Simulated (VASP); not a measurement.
Here is a VASP 6.6.1 calculation.

INCAR

```
PREC = Accurate
ENCUT = 400
EDIFF = 1E-6
ISMEAR = -1
SIGMA = 0.05
LREAL = F
LASPH = T
NELM = 120
ALGO = Normal
ISIF = 2
LWAVE = F
LCHARG = T
GGA = PE
LELF = T
LVHAR = T
NBANDS = 46
GGA_COMPAT = F
```

The input KPOINTS:

```
Automatic mesh
0
Gamma
  4 3 2
```

The input POSCAR:

```
Ca2Zr2MoH2Se2
1.0
   -3.6328710000      0.0045360000     -0.0378910000
   -0.8714520000      6.4654800000      0.0884320000
   -0.0772720000     -0.1057980000     -7.1309390000
Ca H Zr Se Mo
2 2 2 2 1
Direct
    0.3335701432      0.9710765879      0.6161490006
    0.8210510722      0.2747453282      0.8701082470
    0.4955702295      0.0741155910      0.8927179910
    0.6652191185      0.1528474763      0.5894698847
    0.4269033089      0.4424515455      0.5929323027
    0.8644784946      0.7926734491      0.8459763495
    0.0066911192      0.2829999811      0.2541169853
    0.7463618422      0.7663849671      0.2196655390
    0.4417000939      0.4726648024      0.1009790205
```

Potentials or basis: VASP PAW PBE potentials, release 64 (Ca_sv, H, Zr_sv, Se, Mo_sv).

Launch:

```console
$ cat potpaw_PBE.64/Ca_sv/POTCAR potpaw_PBE.64/H/POTCAR potpaw_PBE.64/Zr_sv/POTCAR potpaw_PBE.64/Se/POTCAR potpaw_PBE.64/Mo_sv/POTCAR > POTCAR
$ mpirun -np 1 vasp_std > vasp.out
```

Q: Estimate the pressure.

A: 7.4 GPa.

Q: Estimate the largest force.

A: 4.136 eV/Å.

Stress tensor (GPa, compression positive):
```
 4.37 -4.61 -1.95
-4.61 12.63  5.09
-1.95  5.09  5.08
```

Caveat: the k points lie up to 0.44 Å⁻¹ apart.

Time and hardware: the PBE single point behind this (9 atoms in its input) took 2.2 min of wall time on one MPI rank of Intel Xeon 8481C. The host was shared, so the time is rough.
